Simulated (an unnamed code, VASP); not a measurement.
HfH2F2 in VASP and in the unnamed code

```
Hf H F
1.0
    -1.81469    1.81469    4.16338
     1.81469   -1.81469    4.16338
     1.81469    1.81469   -4.16338
Hf H F
1 2 2
Direct
  0.00000 0.00000 0.00000
  0.75000 0.25000 0.50000
  0.25000 0.75000 0.50000
  0.38000 0.38000 0.00000
  0.62000 0.62000 0.00000
```

Change from the starting cell: species swapped into the NdNi2Sn2 type (I4/mmm, No. 139).

Alike in both runs: task relaxation of cell and atoms; functional PBE; k mesh 6 × 6 × 6; occupations gaussian, width 0.1 eV; no spin polarisation.

|  | VASP | unnamed code |
| --- | --- | --- |
| version | VASP 6.6.1 | unnamed code |
| potentials or method | VASP PAW PBE potentials, release 64 (Hf_pv, H, F) | scalar-relativistic, plane waves, PAW |
| plane-wave cutoff (eV) | 600 | 420 |
| valence electrons in the cell | 26 | 42 |

VASP gave:

- gap on the k mesh at the Fermi level, each at its own relaxed structure (eV): none
- relaxed volume (Å³/atom): 11.39
- relaxed length of the cell vector where the two differ most in proportion (Å): 4.304

Q: Estimate the unnamed code's values.

A: gap on the k mesh at the Fermi level, each at its own relaxed structure (eV): none; relaxed volume (Å³/atom): 11.78; relaxed length of the cell vector where the two differ most in proportion (Å): 4.344.

A gap of «none» marks a metal or a gap that the smearing closes. VASP's potentials hold 26 valence electrons a cell and the unnamed code's 42, so a difference there can come from the potentials and not from the codes.

The k mesh is coarse, so the values compare programs but aren't converged. Spin-orbit coupling is off throughout.

How long it took:

|  | VASP | unnamed code |
| --- | --- | --- |
| wall time | not given | 60 s |
| run on | 1 core | 1 thread |
| processor | Intel Xeon 8259CL | Arm Neoverse V1 |
| launch command | `mpirun -np 1 vasp_std > vasp.out` | `dft run input.yaml --threads 1 --pin off --max-ram 2560MiB --backend cpu --events-out ev --progress --plain --runs-dir out` |

Each run was timed once on a host shared with other jobs, which can slow it. The unnamed code's time covers its whole relaxation, of 18 steps. The unnamed code was a development build.
